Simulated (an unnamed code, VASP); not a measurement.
**One calculation of Ir, two programs**

File INCAR:

```
SYSTEM = Ir
ALGO     = Normal         ! electronic algorithm
EDIFF    = 1E-6           ! SCF threshold, eV
ENCUT    = 520            ! plane-wave cutoff, eV
GGA      = CA             ! functional
ISIF     = 2              ! what is computed and relaxed
ISMEAR   = -1             ! smearing method
ISPIN    = 2              ! spin polarisation
LASPH    = .True.         ! aspherical terms in the spheres
LCHARG   = .False.        ! write CHGCAR
LMAXMIX  = 4              ! l up to which the mixer works
LORBIT   = 11             ! projections on sites
LREAL    = .False.        ! projectors in reciprocal space
LWAVE    = .False.        ! write WAVECAR
MAGMOM   = 1              ! initial moments
NBANDS   = 14             ! bands
NELM     = 150            ! most SCF steps
PREC     = Accurate       ! precision mode
SIGMA    = 0.05           ! smearing width, eV
```

KPOINTS

```
k-points
0
Gamma
  23 23 23
  0 0 0
```

File POSCAR:

```
Ir
1.0
    0.0000000000      1.8263238742      1.8263238742
    1.8263238742      0.0000000000      1.8263238742
    1.8263238742      1.8263238742      0.0000000000
Ir
1
Direct
    0.0000000000      0.0000000000      0.0000000000
```

Input for the unnamed code:

```yaml
crystal:
  lattice:
    - [0.0, 1.8263238742, 1.8263238742]
    - [1.8263238742, 0.0, 1.8263238742]
    - [1.8263238742, 1.8263238742, 0.0]
  atoms:
    - { symbol: Ir, position: [0.0, 0.0, 0.0], spin: 1.0 }
hamiltonian:
  xc: lda
  pseudopotentials:
    kind: paw
    paw:
      Ir: "pseudopotentials/Ir.paw"
basis:
  ecutwfc: 420
  fft_grid_basis: typed
kpoints:
  mp_grid: { grid: [23, 23, 23], shift: [0, 0, 0] }
magnetization:
  spin_polarized: true
scf:
  occupations: { method: fermi_dirac, width: 0.05 }
output:
  stress: true
```

Alike in both runs: task single point; functional LDA; k mesh 23 × 23 × 23; occupations fermi-dirac, width 0.05 eV; collinear spin.

|  | VASP | unnamed code |
| --- | --- | --- |
| version | VASP 6.6.1 | unnamed code |
| potentials or method | VASP PAW LDA potentials, release 64 (Ir), cutoff 520 eV | plane waves (420 eV) with PAW, scalar-relativistic |
| valence electrons in the cell | 9 | 17 |

|  | VASP | unnamed code | unnamed code less VASP |
| --- | --- | --- | --- |
| net moment per atom (μB) | 0.00 | 0.00 | 0.000 |

LDA's correlation is that of Perdew and Zunger in VASP and of Perdew and Wang (1992) in the unnamed code. VASP's potentials hold 9 valence electrons a cell and the unnamed code's 17, so a difference there can come from the potentials and not from the codes. The unnamed code's warnings: seeded moment not kept.

Spin-orbit coupling is off throughout.
